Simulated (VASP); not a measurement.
# Zn5CdS6 (P3m1) in VASP: a series of runs, part 2 of 3

VASP 6.6.1. Earlier steps stand in the parts before.

### Step 3. Single point, PBE

This run uses another cell than the first one, of 21.09 Å³/atom.

Input file INCAR:

```
ALGO = Normal
EDIFF = 1E-6
ENCUT = 520
GGA = PE
ISIF = 2
ISMEAR = 0
LASPH = True
LCHARG = True
LELF = True
LREAL = False
LVHAR = True
LWAVE = False
NBANDS = 66
NELM = 100
PREC = Accurate
SIGMA = 0.1
```

Input file KPOINTS:

```
k-points
0
Gamma
  6 6 1
```

Input file POSCAR:

```
Zn5CdS6
1.0
    3.8939095497      0.0000000000      0.0000000000
   -1.9469547749      3.3722245901      0.0000000000
    0.0000000000      0.0000000000     19.2746380145
Zn Cd S
5 1 6
Direct
    0.3333333333      0.6666666667     -0.0040955854
    0.3333333333      0.6666666667      0.6709625990
    0.6666666667      0.3333333333      0.1579800228
    0.6666666667      0.3333333333      0.5085468573
    0.6666666667      0.3333333333      0.8334226641
    0.3333333333      0.6666666667      0.3362747562
    0.3333333333      0.6666666667      0.1183670476
    0.3333333333      0.6666666667      0.4683841578
    0.3333333333      0.6666666667      0.7934209079
    0.6666666667      0.3333333333      0.2798828199
    0.6666666667      0.3333333333      0.6309839000
    0.6666666667      0.3333333333      0.9558698529
```

Potentials or basis: VASP PAW PBE potentials, release 64 (Zn, Cd, S).

Launch:

```bash
$ cat potpaw_PBE.64/Zn/POTCAR potpaw_PBE.64/Cd/POTCAR potpaw_PBE.64/S/POTCAR > POTCAR
$ mpirun -np 1 vasp_std > vasp.out
```

OUTCAR:

```text
EDIFF = 1E-6
   ENCUT = 520
   GGA = PE
   ISIF = 2
   ISMEAR = 0
   LASPH = True
   LREAL = False
   NELM = 100
   PREC = Accurate

 ion  position               nearest neighbor table
   1  0.333  0.667  0.996-   7 2.36  12 2.38  12 2.38  12 2.38
   2  0.333  0.667  0.671-   9 2.36  11 2.38  11 2.38  11 2.38
   3  0.667  0.333  0.158-  10 2.35   7 2.37   7 2.37   7 2.37
   4  0.667  0.333  0.509-  11 2.36   8 2.38   8 2.38   8 2.38
   5  0.667  0.333  0.833-  12 2.36   9 2.38   9 2.38   9 2.38
   6  0.333  0.667  0.336-  10 2.50  10 2.50  10 2.50   8 2.55
   7  0.333  0.667  0.118-   1 2.36   3 2.37   3 2.37   3 2.37
   8  0.333  0.667  0.468-   4 2.38   4 2.38   4 2.38   6 2.55
   9  0.333  0.667  0.793-   2 2.36   5 2.38   5 2.38   5 2.38
  10  0.667  0.333  0.280-   3 2.35   6 2.50   6 2.50   6 2.50
  11  0.667  0.333  0.631-   4 2.36   2 2.38   2 2.38   2 2.38
  12  0.667  0.333  0.956-   5 2.36   1 2.38   1 2.38   1 2.38

  LATTYP: Found a hexagonal cell.
 ALAT       =     3.8939095497
 C/A-ratio  =     4.9499449765

  Lattice vectors:

 A1 = (   3.8939095497,   0.0000000000,   0.0000000000)
 A2 = (  -1.9469547749,   3.3722245901,   0.0000000000)
 A3 = (   0.0000000000,   0.0000000000,  19.2746380145)

Analysis of symmetry for initial positions (statically):
=====================================================================
 Subroutine PRICEL returns:
 Original cell was already a primitive cell.

 Routine SETGRP: Setting up the symmetry group for a
 hexagonal supercell.

 Subroutine GETGRP returns: Found  6 space group operations
 (whereof  6 operations were pure point group operations)
 out of a pool of 24 trial point group operations.

The static configuration has the point symmetry C_3v.

Analysis of symmetry for dynamics (positions and initial velocities):
=====================================================================
 Subroutine PRICEL returns:
 Original cell was already a primitive cell.

 Routine SETGRP: Setting up the symmetry group for a
 hexagonal supercell.

 Subroutine GETGRP returns: Found  6 space group operations
 (whereof  6 operations were pure point group operations)
 out of a pool of 24 trial point group operations.

The dynamic configuration has the point symmetry C_3v.

 Subroutine INISYM returns: Found  6 space group operations
 (whereof  6 operations are pure point group operations),
 and found     1 'primitive' translations

----------------------------------------------------------------------------------------

                                     Primitive cell

  volume of cell :     253.0979

  direct lattice vectors                    reciprocal lattice vectors
     3.893909550  0.000000000  0.000000000     0.256811307  0.148270077  0.000000000
    -1.946954775  3.372224590  0.000000000     0.000000000  0.296540154  0.000000000
     0.000000000  0.000000000 19.274638014     0.000000000  0.000000000  0.051881649

  length of vectors
[... 62 lines left out ...]
  0.500000  0.000000  0.000000      3.000000
  0.166667  0.166667  0.000000      6.000000
  0.333333  0.166667  0.000000     12.000000
  0.333333  0.333333  0.000000      2.000000
   k-points           NKPTS =      7   k-points in BZ     NKDIM =      7   number of bands    NBANDS=     66
   number of dos      NEDOS =    301   number of ions     NIONS =     12
   total plane-waves  NPLWV = 129600
   dimension x,y,z NGX =    30 NGY =   30 NGZ =  144
   dimension x,y,z NGXF=    60 NGYF=   60 NGZF=  288
   ions per type =               5   1   6
   NGX,Y,Z   is equivalent  to a cutoff of  12.81, 12.81, 12.42 a.u.
   NGXF,Y,Z  is equivalent  to a cutoff of  25.62, 25.62, 24.84 a.u.
 SYSTEM =  unknown system
   PREC   = accura    normal or accurate (medium, high low for compatibility)
   ISTART =      0    job   : 0-new  1-cont  2-samecut
   ICHARG =      2    charge: 1-file 2-atom 10-const
   ISPIN  =      1    spin polarized calculation?
   LNONCOLLINEAR =      F non collinear calculations
   LSORBIT =      F    spin-orbit coupling
   LASPH  =      T    aspherical Exc in radial PAW
   ENCUT  =  520.0 eV  38.22 Ry    6.18 a.u.   7.24  7.24 35.84*2*pi/ulx,y,z
   NELM   =    100;   NELMIN=  2; NELMDL= -5     # of ELM steps
   EDIFF  = 0.1E-05   stopping-criterion for ELM
   LREAL  =      F    real-space projection
   EDIFFG = 0.1E-04   stopping-criterion for IOM
   NSW    =      0    number of steps for IOM
   IBRION =     -1    ionic relax: 0-MD 1-quasi-New 2-CG
   NFREE  =      0    steps in history (QN), initial steepest desc. (CG)
   ISIF   =      2    stress and relaxation
   ISYM   =      2    0-nonsym 1-usesym 2-fastsym
   POTIM  = 0.5000    time-step for ionic-motion
   TEBEG  =    0.0;   TEEND  =   0.0 temperature during run
   PSTRESS=    0.0 pullay stress
   NELECT =     108.0000    total number of electrons
   NUPDOWN=      -1.0000    fix difference up-down
   EMIN   =  10.00;   EMAX   =-10.00  energy-range for DOS
   EFERMI =   0.00;   METHOD = LEGACY
   ISMEAR =     0;   SIGMA  =   0.10  broadening in eV -4-tet -1-fermi 0-gaus
   EFERMI_NEDOS =   21; number of points for ismear=-14 and -15
   IALGO  =     38    algorithm
   IMIX   =      4    mixing-type and parameters
     AMIX     =   0.40;   BMIX     =  1.00
     AMIX_MAG =   1.60;   BMIX_MAG =  1.00
  volume/ion in A,a.u.               =      21.09       142.33
  Fermi-wavevector in a.u.,A,eV,Ry     =   1.232499  2.329085 20.667980  1.519054
  Thomas-Fermi vector in A             =   2.367267
   LORBIT       =      0    0 simple, 1 ext, 2 COOP (PROOUT), +10 PAW based schemes
   GGA     = PE    functional components
   LHFCALC =     F    Hartree Fock is set to
   AEXX    =    0.0000 exact exchange contribution
   IVDW    =     0    specifies the selected vdW correction
   LEPSILON=     F    determine dielectric tensor
   LRPA    =     F    only Hartree local field effects (RPA)
 non-spin polarized calculation
 Gauss-broadening in eV      SIGMA  =   0.10
  energy-cutoff  :      520.00
  volume of cell :      253.10
 maximum number of plane-waves:      6856
 NGX is ok and might be reduce to    30

 number of electron     107.9999965 magnetization

 Free energy of the ion-electron system (eV)
  ---------------------------------------------------
  ext. energy  EPLUGINS =         0.00000000
  ---------------------------------------------------
  free energy    TOTEN  =       -40.16550892 eV

  energy without entropy =      -40.16550892  energy(sigma->0) =      -40.16550892

 E-fermi :   2.4358     XC(G=0):  -9.4203

 val. band max:        1.9473873565   @ k =   0.0000   0.0000   0.0000
 cond. band min:       3.5249668679   @ k =   0.0000   0.0000   0.0000
 fundamental gap:      1.5775795113
 Fermi energy:         2.4357982848

 k-point     1 :       0.0000    0.0000    0.0000
  band No.  band energies     occupation
      1     -11.1652      2.00000
      2     -10.9917      2.00000
      3     -10.8530      2.00000
      4     -10.5692      2.00000
      5     -10.4435      2.00000
      6     -10.2272      2.00000
[... 472 lines left out ...]
     65       8.7554      0.00000
     66       8.8452      0.00000

------------------------ aborting loop because EDIFF is reached ----------------------------------------

  FORCE on cell =-STRESS in cart. coord.  units (eV):
  Direction    XX          YY          ZZ          XY          YZ          ZX
  --------------------------------------------------------------------------------------
  -------------------------------------------------------------------------------------
  Total        0.2940831      0.2940831      0.3158231     -0.0000000      0.0000000     -0.0000000
  in kB        1.8616241      1.8616241      1.9992443     -0.0000000      0.0000000     -0.0000000
  external PRESSURE =       1.9074975 kB  Pullay stress =       0.0000000 kB

 VOLUME and BASIS-vectors are now :
 -----------------------------------------------------------------------------
  energy-cutoff  :      520.00
  volume of cell :      253.10
      direct lattice vectors                 reciprocal lattice vectors
     3.893909550  0.000000000  0.000000000     0.256811307  0.148270077  0.000000000
    -1.946954775  3.372224590  0.000000000     0.000000000  0.296540154  0.000000000
     0.000000000  0.000000000 19.274638014     0.000000000  0.000000000  0.051881649

 POSITION                                       TOTAL-FORCE (eV/Angst)
 -----------------------------------------------------------------------------------
     -0.00000      2.24815     19.19570        -0.000000     -0.000000      0.004227
     -0.00000      2.24815     12.93256        -0.000000     -0.000000      0.000044
      1.94695      1.12407      3.04501         0.000000     -0.000000      0.002227
      1.94695      1.12407      9.80206        -0.000000     -0.000000     -0.000594
      1.94695      1.12407     16.06392        -0.000000     -0.000000      0.001403
     -0.00000      2.24815      6.48157        -0.000000     -0.000000     -0.002677
     -0.00000      2.24815      2.28148         0.000000      0.000000     -0.004480
     -0.00000      2.24815      9.02794         0.000000     -0.000000      0.034627
     -0.00000      2.24815     15.29290        -0.000000     -0.000000     -0.002498
      1.94695      1.12407      5.39464        -0.000000      0.000000     -0.031049
      1.94695      1.12407     12.16199         0.000000     -0.000000     -0.000106
      1.94695      1.12407     18.42405        -0.000000     -0.000000     -0.001124
 -----------------------------------------------------------------------------------
    total drift:                               -0.000001     -0.000001      0.000083

  FREE ENERGIE OF THE ION-ELECTRON SYSTEM (eV)
  ---------------------------------------------------
  free  energy   TOTEN  =       -40.1655089180 eV

  energy  without entropy=      -40.1655089180  energy(sigma->0) =      -40.16550892
```

It took 3 min on 1 thread of Intel Xeon Platinum 8375C at 2.90GHz (Ice Lake), shared host; peak memory 0.39 GiB.

Results:

```yaml
Free_energy: -40.1655 eV
Pressure: 0.2 GPa
Largest_force: 0.035 eV/Å
Band_gap_on_the_k_mesh: 1.58 eV
```

Forces in eV/Å, atoms in the order of the input:
```
Zn   0.000  0.000  0.004
Zn   0.000  0.000  0.000
Zn   0.000  0.000  0.002
Zn   0.000  0.000 -0.001
Zn   0.000  0.000  0.001
Cd   0.000  0.000 -0.003
S    0.000  0.000 -0.004
S    0.000  0.000  0.035
S    0.000  0.000 -0.002
S    0.000  0.000 -0.031
S    0.000  0.000  0.000
S    0.000  0.000 -0.001
```

### Step 4. Single point, PBE

This run uses another cell than the first one, of 21.09 Å³/atom.

Input file INCAR:

```
SYSTEM = Zn5CdS6
PREC = Accurate ; ENCUT = 520
EDIFF = 1E-6 ; ISMEAR = 0
SIGMA = 0.1 ; LREAL = .FALSE.
LASPH = .TRUE. ; NELM = 100
ALGO = Normal ; ISIF = 2
LWAVE = .FALSE. ; LCHARG = .FALSE.
GGA = PE ; NBANDS = 66
```

Input file KPOINTS:

```
regular mesh
0
G
  6 6 1
  0 0 0
```

Input file POSCAR:

```
Zn5CdS6
1.0
    3.8936491629      0.0000000000      0.0000000000
   -1.9468245815      3.3719990885      0.0000000000
    0.0000000000      0.0000000000     19.2771703100
Zn Cd S
5 1 6
Direct
    0.3333333333      0.6666666667      0.9958812979
    0.3333333333      0.6666666667      0.6710020844
    0.6666666667      0.3333333333      0.1579405223
    0.6666666667      0.3333333333      0.5086136927
    0.6666666667      0.3333333333      0.8334316935
    0.3333333333      0.6666666667      0.3362051130
    0.3333333333      0.6666666667      0.1183145243
    0.3333333333      0.6666666667      0.4684687018
    0.3333333333      0.6666666667      0.7934351210
    0.6666666667      0.3333333333      0.2798172435
    0.6666666667      0.3333333333      0.6310326838
    0.6666666667      0.3333333333      0.9558573219
```

Launch:

```bash
$ cat potpaw_PBE.64/Zn/POTCAR potpaw_PBE.64/Cd/POTCAR potpaw_PBE.64/S/POTCAR > POTCAR
$ mpirun -np 1 vasp_std > vasp.out
```

It took 2.5 min on 1 thread of Intel Xeon Platinum 8375C at 2.90GHz (Ice Lake), shared host; peak memory 0.4 GiB.

The run converged. Its results:

```
Free energy            : -40.1656 eV
Pressure               : 0.2 GPa
Largest force          : 0.028 eV/Å
Band gap on the k mesh : 1.58 eV
```

Forces on the atoms (eV/Å):
```
Zn   0.000  0.000  0.003
Zn   0.000  0.000 -0.001
Zn   0.000  0.000  0.000
Zn   0.000  0.000 -0.001
Zn   0.000  0.000  0.000
Cd   0.000  0.000  0.014
S    0.000  0.000 -0.001
S    0.000  0.000  0.016
S    0.000  0.000 -0.001
S    0.000  0.000 -0.028
S    0.000  0.000  0.000
S    0.000  0.000 -0.001
```

Levels at points of the mesh, in eV from the valence-band top:
| k point | band 50 | band 51 | band 52 | band 53 | band 54 | band 55 | band 56 | band 57 | band 58 | band 59 |
| --- | --- | --- | --- | --- | --- | --- | --- | --- | --- | --- |
| (0.00, 0.00, 0.00) | -0.37 | -0.37 | -0.32 | 0.00 | 0.00 | 1.58 | 2.65 | 2.78 | 2.90 | 2.92 |
| (0.50, 0.00, 0.00) | -1.48 | -1.46 | -1.46 | -1.26 | -0.82 | 3.00 | 3.10 | 3.40 | 3.51 | 3.77 |

[end of part 2 of 3]
